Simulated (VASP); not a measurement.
# BeC2 (I4/mmm) in VASP: single point with LDA

Aim: the single point of BeC2 with LDA.

Everything below comes from runs of VASP 6.6.1. Logs are shortened: lines on timing, memory, paths and dates and some standing lists are left out, and cuts for length are marked.

**1. The cell of the first run**

It takes space group I4/mmm (No. 139, tetragonal). Conventional cell: a = 3.551 Å, b = 3.551 Å, c = 4.642 Å, α = 90.00°, β = 90.00°, γ = 90.00°. Within 2.3 Å of Be (site symmetry 4/mmm) lie 2 C at 1.70 Å. C (site symmetry 4mm) has 1 C at 1.24 Å and 1 Be at 1.70 Å within 1.7 Å.

**2. Single point, LDA**

The input, INCAR:

```
SYSTEM = BeC2
  ALGO = Normal
  EDIFF = 1E-6
  ENCUT = 520
  ISIF = 2
  ISMEAR = 0
  LASPH = .TRUE.
  LCHARG = .TRUE.
  LELF = .TRUE.
  LREAL = .FALSE.
  LVHAR = .TRUE.
  LWAVE = .FALSE.
  NBANDS = 12
  NELM = 60
  PREC = Accurate
  SIGMA = 0.01
```

The input, KPOINTS:

```
k-points
0
G
  12 12 12
  0 0 0
```

The input, POSCAR:

```
BeC2
1.0
   -1.7757233718      1.7757233718      2.3208842340
    1.7757233718     -1.7757233718      2.3208842340
    1.7757233718      1.7757233718     -2.3208842340
Be C
1 2
Direct
    0.0000000000      0.0000000000      0.0000000000
    0.6340594767      0.6340594767      0.0000000000
    0.3659405233      0.3659405233      0.0000000000
```

Potentials or basis: VASP PAW LDA potentials, release 64 (Be, C).

Run with:

```sh
$ cat potpaw_LDA.64/Be/POTCAR potpaw_LDA.64/C/POTCAR > POTCAR
$ mpirun -np 1 vasp_std > vasp.out
```

OUTCAR:

```text
SYSTEM = BeC2
   EDIFF = 1E-6
   ENCUT = 520
   ISIF = 2
   ISMEAR = 0
   LASPH = .TRUE.
   LREAL = .FALSE.
   NELM = 60
   PREC = Accurate

 ion  position               nearest neighbor table
   1  0.000  0.000  0.000-   2 1.70   3 1.70
   2  0.634  0.634  0.000-   3 1.24   1 1.70
   3  0.366  0.366  0.000-   2 1.24   1 1.70

  LATTYP: Found a body centered tetragonal cell.
 ALAT       =     3.5514467436
 C/A-ratio  =     1.3070077642

  Lattice vectors:

 A1 = (  -1.7757233718,   1.7757233718,   2.3208842340)
 A2 = (   1.7757233718,  -1.7757233718,   2.3208842340)
 A3 = (   1.7757233718,   1.7757233718,  -2.3208842340)

Analysis of symmetry for initial positions (statically):
=====================================================================
 Subroutine PRICEL returns:
 Original cell was already a primitive cell.

 Routine SETGRP: Setting up the symmetry group for a
 body centered tetragonal supercell.

 Subroutine GETGRP returns: Found 16 space group operations
 (whereof 16 operations were pure point group operations)
 out of a pool of 16 trial point group operations.

The static configuration has the point symmetry D_4h.

Analysis of symmetry for dynamics (positions and initial velocities):
=====================================================================
 Subroutine PRICEL returns:
 Original cell was already a primitive cell.

 Routine SETGRP: Setting up the symmetry group for a
 body centered tetragonal supercell.

 Subroutine GETGRP returns: Found 16 space group operations
 (whereof 16 operations were pure point group operations)
 out of a pool of 16 trial point group operations.

The dynamic configuration has the point symmetry D_4h.

 Subroutine INISYM returns: Found 16 space group operations
 (whereof 16 operations are pure point group operations),
 and found     1 'primitive' translations

----------------------------------------------------------------------------------------

                                     Primitive cell

  volume of cell :      29.2728

  direct lattice vectors                    reciprocal lattice vectors
    -1.775723372  1.775723372  2.320884234     0.000000000  0.281575389  0.215435131
     1.775723372 -1.775723372  2.320884234     0.281575389  0.000000000  0.215435131
     1.775723372  1.775723372 -2.320884234     0.281575389  0.281575389  0.000000000

  length of vectors
     3.419486893  3.419486893  3.419486893     0.354537721  0.354537721  0.398207735

  position of ions in fractional coordinates (direct lattice)
     0.000000000  0.000000000  0.000000000
     0.634059477  0.634059477  0.000000000
     0.365940523  0.365940523  0.000000000

  ion indices of the primitive-cell ions
   primitive index   ion index
                 1           1
                 2           2
                 3           3

----------------------------------------------------------------------------------------

 KPOINTS: k-points

Automatic generation of k-mesh.
 Grid dimensions read from file:
 generate k-points for:   12   12   12

 Generating k-lattice:

  Cartesian coordinates                     Fractional coordinates (reciprocal lattice)
     0.000000000  0.023464616  0.017952928     0.083333333 -0.000000000  0.000000000
     0.023464616  0.000000000  0.017952928    -0.000000000  0.083333333  0.000000000
     0.023464616  0.023464616  0.000000000     0.000000000  0.000000000  0.083333333

  Length of vectors
     0.029544810  0.029544810  0.033183978

  Shift w.r.t. Gamma in fractional coordinates (k-lattice)
     0.000000000  0.000000000  0.000000000

 Subroutine IBZKPT returns following result:
 ===========================================

 Found    163 irreducible k-points:

 Following reciprocal coordinates:
            Coordinates               Weight
  0.000000  0.000000  0.000000      1.000000
  0.083333 -0.000000  0.000000      8.000000
  0.166667  0.000000 -0.000000      8.000000
  0.250000  0.000000 -0.000000      8.000000
  0.333333 -0.000000  0.000000      8.000000
  0.416667  0.000000 -0.000000      8.000000
[... 16 lines left out ...]
  0.500000  0.166667  0.000000     16.000000
 -0.416667  0.166667  0.000000     16.000000
 [... further k-points ...]
   k-points           NKPTS =    163   k-points in BZ     NKDIM =    163   number of bands    NBANDS=     12
   number of dos      NEDOS =    301   number of ions     NIONS =      3
   total plane-waves  NPLWV =  21952
   dimension x,y,z NGX =    28 NGY =   28 NGZ =   28
   dimension x,y,z NGXF=    56 NGYF=   56 NGZF=   56
   ions per type =               1   2
   NGX,Y,Z   is equivalent  to a cutoff of  13.61, 13.61, 13.61 a.u.
   NGXF,Y,Z  is equivalent  to a cutoff of  27.23, 27.23, 27.23 a.u.
 SYSTEM =  BeC2
   PREC   = accura    normal or accurate (medium, high low for compatibility)
   ISTART =      0    job   : 0-new  1-cont  2-samecut
   ICHARG =      2    charge: 1-file 2-atom 10-const
   ISPIN  =      1    spin polarized calculation?
   LNONCOLLINEAR =      F non collinear calculations
   LSORBIT =      F    spin-orbit coupling
   LASPH  =      T    aspherical Exc in radial PAW
   ENCUT  =  520.0 eV  38.22 Ry    6.18 a.u.   6.36  6.36  6.36*2*pi/ulx,y,z
   NELM   =     60;   NELMIN=  2; NELMDL= -5     # of ELM steps
   EDIFF  = 0.1E-05   stopping-criterion for ELM
   LREAL  =      F    real-space projection
   EDIFFG = 0.1E-04   stopping-criterion for IOM
   NSW    =      0    number of steps for IOM
   IBRION =     -1    ionic relax: 0-MD 1-quasi-New 2-CG
   NFREE  =      0    steps in history (QN), initial steepest desc. (CG)
   ISIF   =      2    stress and relaxation
   ISYM   =      2    0-nonsym 1-usesym 2-fastsym
   POTIM  = 0.5000    time-step for ionic-motion
   TEBEG  =    0.0;   TEEND  =   0.0 temperature during run
   PSTRESS=    0.0 pullay stress
   NELECT =      10.0000    total number of electrons
   NUPDOWN=      -1.0000    fix difference up-down
   EMIN   =  10.00;   EMAX   =-10.00  energy-range for DOS
   EFERMI =   0.00;   METHOD = LEGACY
   ISMEAR =     0;   SIGMA  =   0.01  broadening in eV -4-tet -1-fermi 0-gaus
   EFERMI_NEDOS =   21; number of points for ismear=-14 and -15
   IALGO  =     38    algorithm
   IMIX   =      4    mixing-type and parameters
     AMIX     =   0.40;   BMIX     =  1.00
     AMIX_MAG =   1.60;   BMIX_MAG =  1.00
  volume/ion in A,a.u.               =       9.76        65.85
  Fermi-wavevector in a.u.,A,eV,Ry     =   1.144424  2.162647 17.819623  1.309705
  Thomas-Fermi vector in A             =   2.281116
   LORBIT       =      0    0 simple, 1 ext, 2 COOP (PROOUT), +10 PAW based schemes
   GGA     = CA    functional components
   LHFCALC =     F    Hartree Fock is set to
   AEXX    =    0.0000 exact exchange contribution
   IVDW    =     0    specifies the selected vdW correction
   LEPSILON=     F    determine dielectric tensor
   LRPA    =     F    only Hartree local field effects (RPA)
 non-spin polarized calculation
 Gauss-broadening in eV      SIGMA  =   0.01
  energy-cutoff  :      520.00
  volume of cell :       29.27
 maximum number of plane-waves:       807
 NGX is ok and might be reduce to    28
   NGX = 13   NGY = 13   NGZ = 13

 number of electron      10.0000001 magnetization

 Free energy of the ion-electron system (eV)
  ---------------------------------------------------
  ext. energy  EPLUGINS =         0.00000000
  ---------------------------------------------------
  free energy    TOTEN  =       -21.67433411 eV

  energy without entropy =      -21.67433411  energy(sigma->0) =      -21.67433411

 E-fermi :   2.5629     XC(G=0): -10.3526

 val. band max:        2.4593555737   @ k =  -0.1667   0.1667   0.1667
 cond. band min:       4.4331054592   @ k =   0.5000   0.5000  -0.0000
 fundamental gap:      1.9737498855
 Fermi energy:         2.5628944310

 k-point     1 :       0.0000    0.0000    0.0000
  band No.  band energies     occupation
      1     -11.6601      2.00000
      2      -1.9648      2.00000
      3      -0.6600      2.00000
      4       2.4262      2.00000
      5       2.4262      2.00000
      6       6.5120      0.00000
      7       6.5120      0.00000
      8      10.4473      0.00000
      9      10.4473      0.00000
     10      12.4593      0.00000
     11      15.1559      0.00000
     12      16.0484      0.00000

 k-point     2 :       0.0833   -0.0000    0.0000
  band No.  band energies     occupation
      1     -11.5986      2.00000
      2      -2.1122      2.00000
      3      -0.6815      2.00000
      4       2.3000      2.00000
      5       2.3360      2.00000
      6       6.5643      0.00000
      7       6.5876      0.00000
      8      10.2909      0.00000
      9      10.4674      0.00000
     10      12.4071      0.00000
     11      15.5109      0.00000
     12      15.6024      0.00000

 k-point     3 :       0.1667    0.0000   -0.0000
  band No.  band energies     occupation
      1     -11.4223      2.00000
      2      -2.5248      2.00000
      3      -0.7404      2.00000
      4       2.0005      2.00000
      5       2.1311      2.00000
      6       6.5709      0.00000
      7       6.6617      0.00000
      8      10.1640      0.00000
      9      10.7039      0.00000
     10      12.2709      0.00000
     11      15.3446      0.00000
     12      16.5446      0.00000
[... 286 lines left out ...]
 k-point    23 :       0.5000    0.1667    0.0000
  band No.  band energies     occupation
      1     -10.4454      2.00000
      2      -4.0229      2.00000
      3      -1.4046      2.00000
      4       0.2928      2.00000
      5       1.3970      2.00000
      6       6.0915      0.00000
      7       7.3496      0.00000
      8      10.8362      0.00000
      9      12.3553      0.00000
     10      13.2507      0.00000
     11      17.5079      0.00000
     12      20.2354      0.00000

 k-point    24 :      -0.4167    0.1667    0.0000
  band No.  band energies     occupation
      1     -10.6394      2.00000
      2      -3.6437      2.00000
      3      -1.5151      2.00000
      4       0.6548      2.00000
      5       1.5505      2.00000
      6       6.1147      0.00000
      7       7.4444      0.00000
      8      10.1853      0.00000
      9      11.9315      0.00000
     10      12.9556      0.00000
     11      17.6086      0.00000
     12      19.6966      0.00000

 [... further k-points ...]
[... 5 lines left out ...]
  --------------------------------------------------------------------------------------
  -------------------------------------------------------------------------------------
  Total        0.0288536      0.0288536      0.0493290      0.0000000     -0.0000000      0.0000000
  in kB        1.5792335      1.5792335      2.6999082      0.0000000     -0.0000000      0.0000000
  external PRESSURE =       1.9527917 kB  Pullay stress =       0.0000000 kB

 VOLUME and BASIS-vectors are now :
 -----------------------------------------------------------------------------
  energy-cutoff  :      520.00
  volume of cell :       29.27
      direct lattice vectors                 reciprocal lattice vectors
    -1.775723372  1.775723372  2.320884234     0.000000000  0.281575389  0.215435131
     1.775723372 -1.775723372  2.320884234     0.281575389  0.000000000  0.215435131
     1.775723372  1.775723372 -2.320884234     0.281575389  0.281575389  0.000000000

 POSITION                                       TOTAL-FORCE (eV/Angst)
 -----------------------------------------------------------------------------------
      0.00000      0.00000      0.00000        -0.000000     -0.000000      0.000000
      0.00000      0.00000      2.94316         0.000000      0.000000      0.125214
      0.00000      0.00000      1.69861         0.000000      0.000000     -0.125214
 -----------------------------------------------------------------------------------
    total drift:                               -0.000000     -0.000000      0.000000

  FREE ENERGIE OF THE ION-ELECTRON SYSTEM (eV)
  ---------------------------------------------------
  free  energy   TOTEN  =       -21.6743341133 eV

  energy  without entropy=      -21.6743341133  energy(sigma->0) =      -21.67433411
```

Wall time 29 s (1 thread of Intel Xeon Platinum 8488C (Sapphire Rapids), shared host); peak memory 0.17 GiB.

Results:

* Free energy: -21.6743 eV
* Pressure: 0.2 GPa
* Largest force: 0.125 eV/Å
* Band gap on the k mesh: 1.97 eV (least direct gap 2.75 eV)

Forces on the atoms (eV/Å):
```
Be   0.000  0.000  0.000
C    0.000  0.000  0.125
C    0.000  0.000 -0.125
```
